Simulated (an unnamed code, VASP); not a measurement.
**CdO in VASP and in the unnamed code**

```xyz
2
Lattice="0.0000 2.3530 2.3530 2.3530 0.0000 2.3530 2.3530 2.3530 0.0000" Properties=species:S:1:pos:R:3 pbc="T T T"
Cd    0.0000    0.0000    0.0000
O     2.3530    2.3530    2.3530
```

Alike in both runs: task single point; functional PBE; k mesh 10 × 10 × 10; occupations fermi-dirac, width 0.02 eV; no spin polarisation.

```csv
,VASP,unnamed code
version,VASP 6.6.1,unnamed code
potentials or method,"VASP PAW PBE potentials, release 64 (Cd_sv_GW, O)","plane waves, PAW"
plane-wave cutoff (eV),700,420
valence electrons in the cell,26,26
```

VASP gave:

* pressure (GPa): 5.2

**Question.** Estimate the unnamed code's values.

**Answer.** Pressure (GPa): 5.4.

The functional is the same, so the differences come from potentials, cutoffs and numerics.

Run times:

|  | VASP | unnamed code |
| --- | --- | --- |
| wall time | not given | 0.72 s |
| run on | 1 core | 2 threads |
| processor | Intel Xeon Platinum 8259CL (Skylake/Cascade Lake) | Arm Neoverse V2 |
| launch command | `mpirun -np 1 vasp_std > vasp.out` | `dft run input.yaml --threads 2 --pin off --max-ram 3686MiB --backend cpu --events-out ev --progress --plain --runs-dir out` |

Each time is that of a single run on a host shared with other jobs, which can slow it. A time includes anything else that the run computed. The unnamed code was a development build. These times show the scale of the cost.
